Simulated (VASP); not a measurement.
# SnS2: single point with PBEsol

The system is SnS2.

```xyz
3
Lattice="3.6084 0.0000 0.0000 -1.8042 3.1250 0.0000 0.0000 0.0000 5.8187" Properties=species:S:1:pos:R:3 pbc="T T T"
Sn    0.0000    0.0000    0.0000
S     0.0000    2.0833    1.4547
S     1.8042    1.0417    4.3640
```

* Program: VASP 6.6.1
* Task: single point
* Functional: PBEsol
* Potentials or basis: VASP PAW PBE potentials, release 64 (Sn_d, S)
* Cutoff: 500 eV
* k mesh: 6 × 6 × 4
* Occupations: gaussian, width 0.01 eV
* Spin: no spin polarisation

| Quantity | Value |
| --- | --- |
| Pressure | 3.4 GPa |
| Largest force | 0.354 eV/Å |
| Band gap on the k mesh | 1.43 eV (least direct gap 1.92 eV) |

Forces on the atoms (eV/Å):
```
Sn   0.000  0.000  0.000
S    0.000  0.000  0.354
S    0.000  0.000 -0.354
```

Stress tensor (GPa, compression positive):
```
3.47 0.00 0.00
0.00 3.47 0.00
0.00 0.00 3.31
```

Levels at points of the mesh, in eV from the valence-band top:
```
           k point  band 9  band 10  band 11  band 12  band 13  band 14  band 15  band 16  band 17  band 18
(0.00, 0.00, 0.00)   -0.68    -0.68    -0.38    -0.38     0.00     2.06     3.55     5.42     5.42     8.88
(0.50, 0.00, 0.00)   -4.61    -2.91    -2.70    -1.14    -0.30     1.70     4.39     5.78     6.13     7.72
(0.00, 0.00, 0.50)   -2.09    -0.77    -0.77    -0.23    -0.23     3.25     3.65     5.15     5.15     8.74
(0.50, 0.00, 0.50)   -5.09    -2.53    -1.90    -0.80    -0.68     1.49     4.58     5.43     6.23     7.03
```

Wall time 48 s on 1 thread of Intel Xeon 8259CL, on a shared host, peak memory 0.19 GiB.

Caveat: the cell stands under pressure; the PAW data sets were made with another functional, which shifts forces and pressure a little; spin-orbit coupling is left out, which moves the levels of the heavy elements; this functional lacks dispersion, which binds layers or chains, so the pressure and a relaxed spacing across them are unreliable. A k mesh can miss the band edges.
